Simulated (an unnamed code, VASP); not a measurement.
W6Cl: VASP beside the unnamed code

```xyz
7
Lattice="3.1419 1.8140 4.4622 -3.1419 1.8140 4.4622 0.0000 -3.6280 4.4622" Properties=species:S:1:pos:R:3 pbc="T T T"
W     1.8573   -1.1394    5.5627
W     0.0581    2.1782    5.5627
W    -1.9154   -1.0388    5.5627
W    -1.8573    1.1394    7.8240
W    -0.0581   -2.1782    7.8240
W     1.9154    1.0388    7.8240
Cl    0.0000    0.0000    0.0000
```

Alike in both runs: task relaxation of cell and atoms; functional PBE; k mesh 3 × 3 × 3; occupations gaussian, width 0.2 eV; no spin polarisation.

```csv
,VASP,unnamed code
version,VASP 6.6.1,unnamed code
potentials or method,"VASP PAW PBE potentials, release 64 (W_sv, Cl), cutoff 600 eV","scalar-relativistic, plane waves, PAW"
valence electrons in the cell,91,91
```

```csv
,VASP,unnamed code,unnamed code less VASP
"gap on the k mesh at the Fermi level, each at its own relaxed structure (eV)",none,none,-
relaxed volume (Å³/atom),16.40,16.35,-0.051
relaxed cell length with the largest relative difference (Å),5.526,5.518,-0.0083
```

A gap of «none» marks a metal or a gap that the smearing closes.

The k mesh is coarse, so the values compare programs but aren't converged. Neither program's run includes spin-orbit coupling. Noted on VASP's run: the volume moved by over 15 %.

Cost of the runs:

- unnamed code: 20 s of wall time on 1 thread of an Intel Xeon 6975P-C (Granite Rapids), started by `dft run input.yaml --threads 1 --pin off --max-ram 2560MiB --backend cpu --events-out ev --progress --plain --runs-dir out`.

Each time is that of a single run on a shared host, so it is rough. The unnamed code's time covers its whole relaxation, of 12 steps. The unnamed code was a development build. These times show the scale of the cost.
